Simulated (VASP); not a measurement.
Input of a VASP 6.6.1 run:

INCAR

```
SYSTEM = K
PREC = Accurate
ENCUT = 600
EDIFF = 1E-8
ISMEAR = -1
SIGMA = 0.1
LREAL = .FALSE.
LASPH = .TRUE.
NELM = 60
ALGO = Normal
ISIF = 3
LWAVE = .FALSE.
LCHARG = .FALSE.
GGA = PS
IBRION = 6
NFREE = 2
POTIM = 0.015
NSW = 1
```

The input KPOINTS:

```
regular mesh
0
G
  18 18 18
  0 0 0
```

POSCAR

```
K
1.0
    0.0000000000      2.4489181207      2.4489181207
    2.4489181207      0.0000000000      2.4489181207
    2.4489181207      2.4489181207      0.0000000000
K
1
Direct
    0.0000000000      0.0000000000      0.0000000000
```

Potentials or basis: VASP PAW PBE potentials, release 64 (K_sv).

Command:

```sh
$ cat potpaw_PBE.64/K_sv/POTCAR > POTCAR
$ mpirun -np 1 vasp_std > vasp.out
```

What does it give for the elastic constants C11, C12, C44?

40, 35, 8 GPa.

Predict the Voigt bulk modulus.

36 GPa.

Clamped-ion elastic tensor (GPa):
```
40 35 35  0  0  0
35 40 35  0  0  0
35 35 40  0  0  0
 0  0  0  8  0  0
 0  0  0  0  8  0
 0  0  0  0  0  8
```

Pressure term: the cell is under a pressure of 15.0 GPa, the mean of the first three numbers on OUTCAR's first "in kB" line. VASP's IBRION = 6 tables leave the pressure out of the nine constants of the upper-left block (C11, C12, …, C33). This is a convention, and it matters only for a stressed cell: the moduli and the test of stability need the slopes of stress against strain, which include it. So 15.0 GPa was added to those nine, and the others, such as C44, are unchanged. That makes C11 40 GPa in place of 25, and the Voigt bulk modulus 36 GPa in place of 21.

Caveat: the cell is under stress, which shifts elastic constants; the PAW data sets were made with another functional, which shifts forces and pressure a little.

Cost: the PBEsol elastic-constant run behind this took 24 min of wall time on one MPI rank of AMD EPYC 9R45 (Zen 5). The host was shared with other jobs, which can slow a run.
